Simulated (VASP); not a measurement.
Wanted: the native input for a VASP 6.6.1 run.

* Task: single point
* Functional: PBE
* Potentials or basis: VASP PAW PBE potentials, release 64 (Ho_3, O), 4f in core
* Cutoff: 600 eV
* k mesh: 8 × 8 × 4
* Occupations: gaussian, width 0.1 eV
* Spin: no spin polarisation
* Dipole correction: no
* Further INCAR settings: ALGO = Normal; EDIFF = 1e-06; NBANDS = 33

The structure of Ho2O lies in POSCAR:

```
Ho2O
1.0
    3.7093217779      0.0000000000      0.0000000000
    0.0000000000      3.7093217779      0.0000000000
    0.0000000000      0.0000000000     10.4453551325
Ho O
4 2
Direct
    0.5000000000      0.0000000000      0.1142141800
    0.5000000000      0.0000000000      0.6142141800
    0.0000000000      0.5000000000      0.3857858200
    0.0000000000      0.5000000000      0.8857858200
    0.0000000000      0.0000000000      0.5000000000
    0.5000000000      0.5000000000      0.0000000000
```

These files were run (other wordings do the same):

INCAR

```
SYSTEM = Ho2O
ALGO = Normal ; EDIFF = 1E-6
ENCUT = 600 ; GGA = PE
GGA_COMPAT = .False. ; ISIF = 2
ISMEAR = 0 ; LASPH = .True.
LCHARG = .False. ; LMAXMIX = 6
LREAL = .False. ; LWAVE = .False.
NBANDS = 33 ; NELM = 200
PREC = Accurate ; SIGMA = 0.1
```

KPOINTS

```
k-points
0
Gamma
  8 8 4
  0 0 0
```

Potentials or basis: VASP PAW PBE potentials, release 64 (Ho_3, O), 4f in core.

The run is started by

```sh
$ cat potpaw_PBE.64/Ho_3/POTCAR potpaw_PBE.64/O/POTCAR > POTCAR
$ mpirun -np 1 vasp_std > vasp.out
```

Results of the run:

The pressure is 0.9 GPa, the largest force is 0.135 eV/Å and the band gap on the k mesh is zero (bands 24 and 25 overlap by 0.19 eV).

Caveat: spin-orbit coupling is left out, which moves the levels of the heavy elements; the 4f electrons are frozen in the core, so they carry no moment and show no levels; the run has no spin polarisation.

It took 5.3 min on 1 thread of Intel(R) Xeon(R) Platinum 8124M CPU @ 3.00GHz (Skylake/Cascade Lake), with other jobs on the host, peak memory 0.39 GiB.
